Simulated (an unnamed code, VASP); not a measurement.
## Na4AlO: VASP beside the unnamed code

Contents of INCAR:

```
  PREC = Accurate
  ENCUT = 600
  EDIFF = 1E-7
  ISMEAR = 0
  SIGMA = 0.2
  LREAL = False
  LASPH = True
  NELM = 80
  ALGO = Normal
  ISIF = 3
  LWAVE = False
  LCHARG = False
  GGA = PE
  IBRION = 2
  NSW = 36
  EDIFFG = -0.08
```

Contents of KPOINTS:

```
regular mesh
0
Gamma
  5 5 2
```

POSCAR

```
Na4AlO
1.0
    3.6000000000      0.0000000000      0.0000000000
   -1.8000000000      3.1176914500      0.0000000000
    0.0000000000      0.0000000000      9.0000000000
Na Al O
4 1 1
Direct
    0.6666666700      0.3333333300      0.8800000000
    0.3333333300      0.6666666700      0.1200000000
    0.3333333300      0.6666666700      0.6800000000
    0.6666666700      0.3333333300      0.3200000000
    0.0000000000      0.0000000000      0.5000000000
    0.0000000000      0.0000000000      0.0000000000
```

Input for the unnamed code:

```yaml
crystal:
  lattice:
    - [3.6, 0.0, 0.0]
    - [-1.8, 3.11769145, 0.0]
    - [0.0, 0.0, 9.0]
  atoms:
    - { symbol: Na, position: [0.66666667, 0.33333333, 0.88] }
    - { symbol: Na, position: [0.33333333, 0.66666667, 0.12] }
    - { symbol: Na, position: [0.33333333, 0.66666667, 0.68] }
    - { symbol: Na, position: [0.66666667, 0.33333333, 0.32] }
    - { symbol: Al, position: [0.0, 0.0, 0.5] }
    - { symbol: O, position: [0.0, 0.0, 0.0] }
basis:
  ecutwfc: 420
kpoints:
  mp_grid: { grid: [5, 5, 2] }
hamiltonian:
  xc: pbe
scf:
  occupations: { method: gaussian, width: 0.2 }
  lower_state_search: "off"
output:
  forces: true
  stress: true
  eigenvalues: true
relax:
  adjacent_minimum: "off"
  f_tol: 0.08
  max_steps: 16
  cell: { stress_tol: 0.8 }
```

Alike in both runs: task relaxation of cell and atoms; functional PBE; k mesh 5 × 5 × 2; occupations gaussian, width 0.2 eV; no spin polarisation.

|  | VASP | unnamed code |
| --- | --- | --- |
| version | VASP 6.6.1 | unnamed code |
| potentials or method | VASP PAW PBE potentials, release 64 (Na_pv, Al, O), cutoff 600 eV | scalar-relativistic, plane waves, PAW |
| valence electrons in the cell | 37 | 45 |

The unnamed code gave:

| Property | Result |
| --- | --- |
| gap on the k mesh at the Fermi level, each at its own relaxed structure (eV) | none |
| relaxed volume (Å³/atom) | 24.44 |
| relaxed cell length with the largest relative difference (Å) | 13.316 |

Estimate VASP's values.

gap on the k mesh at the Fermi level, each at its own relaxed structure (eV): none; relaxed volume (Å³/atom): 22.85; relaxed cell length with the largest relative difference (Å): 12.401.

A gap of «none» marks a metal or a gap that the smearing closes. One of these differences is far larger than is usual between the two programs; its cause wasn't traced. VASP's potentials hold 37 valence electrons a cell and the unnamed code's 45, so a difference there can come from the potentials and not from the codes.

The k mesh is coarse, so the values compare programs but aren't converged. Noted on VASP's run: the volume moved by over 15 %.

How long it took:

- unnamed code: 54 s of wall time on 1 thread of an Intel Xeon at 2.7 GHz, started by `dft run input.yaml --threads 1 --pin off --max-ram 2560MiB --backend cpu --events-out ev --progress --plain --runs-dir out`.

Each run was timed once on a host shared with other jobs, which can slow it. The unnamed code's time covers its whole relaxation, of 15 steps. The unnamed code was a development build.
